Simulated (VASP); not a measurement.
**NiS: relaxation of cell and atoms with LDA**

The system is NiS.

```
Ni S
1.0
     3.45051    0.00000    0.00000
    -1.72525    2.98823    0.00000
     0.00000    0.00000    5.18962
Ni S
2 2
Direct
  0.00000 0.00000 0.01250
  0.00000 0.00000 0.51250
  0.33333 0.66667 0.26250
  0.66667 0.33333 0.76250
```

```json
{"Program": "VASP 6.6.1", "Task": "relaxation of cell and atoms", "Functional": "LDA", "Potentials or basis": "VASP PAW LDA potentials, release 64 (Ni, S)", "Cutoff": "600 eV", "k mesh": "15 × 15 × 8", "Occupations": "gaussian, width 0.1 eV", "Spin": "no spin polarisation", "Dipole correction": "no", "Further INCAR settings": "ALGO = Normal; EDIFF = 1e-06; IBRION = 2; EDIFFG = -0.005; NSW = 70; ISIF = 3"}
```

* Relaxed volume: 12.40 Å³/atom
* Relaxed cell: a = 3.381 Å, b = 3.381 Å, c = 5.009 Å, α = 90.00°, β = 90.00°, γ = 120.00°
* Space group after relaxing (to 0.1 Å): P6_3/mmc (No. 194)
* Energy gained by relaxing: 37.0 meV/atom
* Ionic steps: 8
* Pressure after relaxing: 0.0 GPa
* Band gap on the k mesh: zero (bands 16 and 17 overlap by 0.93 eV)

The path:
```csv
step,energy change (eV),largest force (eV/Å),pressure (GPa),volume (Å³)
1,0.0000,0.0000,-11.01,53.51
2,-0.0449,0.0000,12.03,46.70
3,-0.1461,0.0000,-0.19,49.60
4,-0.1461,0.0000,0.27,49.53
5,-0.1474,0.0000,0.19,49.53
6,-0.1479,0.0000,0.18,49.53
7,-0.1479,0.0000,-0.37,49.64
8,-0.1479,0.0000,-0.01,49.60
```

Final structure:
```
Ni S
1.0
     3.38141    0.00000    0.00000
    -1.69070    2.92839    0.00000
     0.00000    0.00000    5.00883
Ni S
2 2
Direct
  0.00000 0.00000 0.01250
  0.00000 0.00000 0.51250
  0.33333 0.66667 0.26250
  0.66667 0.33333 0.76250
```

Levels at points of the mesh, in eV from the Fermi level:
```tsv
k point	band 13	band 14	band 15	band 16	band 17	band 18	band 19	band 20
(0.00, 0.00, 0.00)	-1.59	-1.59	-0.56	-0.24	1.68	1.68	3.25	5.11
(0.00, 0.00, 0.50)	-1.68	-1.68	0.65	0.65	0.65	0.65	5.44	5.44
```

Wall time 13 min on 1 thread of AMD EPYC 7R43 64-Core Processor (Zen 3), on a shared host, peak memory 0.25 GiB.

Caveat: the run has no spin polarisation. LDA usually gives volumes a few per cent too small.
